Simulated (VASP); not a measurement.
Wanted: the native input for a VASP 6.6.1 run.

| Item | Value |
| --- | --- |
| Task | dielectric tensor |
| Functional | r2SCAN |
| Potentials or basis | VASP PAW PBE potentials, release 64 (Zn, Se) |
| Cutoff | 520 eV |
| k mesh | 6 × 6 × 6 |
| Occupations | gaussian, width 0.01 eV |
| Spin | no spin polarisation |
| Dipole correction | no |
| Further INCAR settings | ALGO = Normal; EDIFF = 1e-08 |

The structure of ZnSe lies in POSCAR:

```
ZnSe
1.0
    0.0000000000      2.8324206844      2.7191238570
    2.8324206844      0.0000000000      2.7191238570
    2.8324206844      2.8324206844      0.0000000000
Zn Se
1 1
Direct
    0.0000000000      0.0000000000      0.0000000000
    0.2500000000      0.2500000000      0.2500000000
```

This cell differs from its parent crystal: uniaxial z strain -4.0%.

These files were run (other wordings do the same):

INCAR

```
ALGO = Normal ; EDIFF = 1E-8
ENCUT = 520 ; ISIF = 2
ISMEAR = 0 ; LASPH = True
LCALCEPS = True ; LCHARG = False
LMIXTAU = True ; LREAL = False
LWAVE = False ; METAGGA = R2SCAN
NELM = 100 ; PREC = Accurate
SIGMA = 0.01
```

KPOINTS

```
k-points
0
Gamma
  6 6 6
```

Potentials or basis: VASP PAW PBE potentials, release 64 (Zn, Se).

The run is started by

```console
$ cat potpaw_PBE.64/Zn/POTCAR potpaw_PBE.64/Se/POTCAR > POTCAR
$ mpirun -np 1 vasp_std > vasp.out
```

It gave:

The band gap on the k mesh is 1.95 eV. The electronic dielectric tensor (diagonal) is 6.27, 6.27, 6.10 and the born charges (mean of the diagonal) is Zn +1.99; Se -1.99 e.

Caveat: the cell differs from its parent crystal (uniaxial z strain -4.0%).

Wall time 22 min on 1 thread of Intel(R) Xeon(R) 6975P-C (Granite Rapids), on a shared host, peak memory 0.39 GiB.
